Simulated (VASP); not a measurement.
A run of VASP 6.6.1 is set up as follows.

Contents of INCAR:

```
SYSTEM = Ba
PREC = Accurate ; ENCUT = 600
EDIFF = 1E-8 ; ISMEAR = -1
SIGMA = 0.15 ; LREAL = .FALSE.
LASPH = .TRUE. ; NELM = 80
ALGO = Normal ; ISIF = 3
LWAVE = .FALSE. ; LCHARG = .FALSE.
GGA = CA ; IBRION = 6
NFREE = 2 ; POTIM = 0.015
NSW = 1
```

The input KPOINTS:

```
Automatic mesh
0
G
  12 12 12
  0 0 0
```

POSCAR

```
Ba
1.0
   -2.5125000000      2.5125000000      2.5125000000
    2.5125000000     -2.5125000000      2.5125000000
    2.5125000000      2.5125000000     -2.5125000000
Ba
1
Direct
    0.0000000000      0.0000000000      0.0000000000
```

Potentials or basis: VASP PAW LDA potentials, release 64 (Ba_sv).

The run is started by

```console
$ cat potpaw_LDA.64/Ba_sv/POTCAR > POTCAR
$ mpirun -np 1 vasp_std > vasp.out
```

(1) Estimate the elastic constants C11, C12, C44.

(2) What does it give for the Voigt bulk modulus?

Answers

(1) 8, 5, 9 GPa.

(2) 6 GPa.

Note on the elastic constants: the cell is under a tension of 1.2 GPa (a pressure of −1.2 GPa), the mean of the first three numbers on OUTCAR's first "in kB" line. VASP's IBRION = 6 tables leave the pressure out of the nine constants of the upper-left block (C11, C12, …, C33). This is a convention, and it matters only for a stressed cell: the moduli and the test of stability need the slopes of stress against strain, which include it. So 1.2 GPa was taken from those nine, and the others, such as C44, are unchanged. That makes C11 8 GPa in place of 9, and the Voigt bulk modulus 6 GPa in place of 8.

Caveat: the cell is under stress, which shifts elastic constants.

Run time: the LDA elastic-constant run behind this needed 9.4 min on one MPI rank of Intel Xeon 6975P-C (Granite Rapids). The host was shared, so the time is rough.
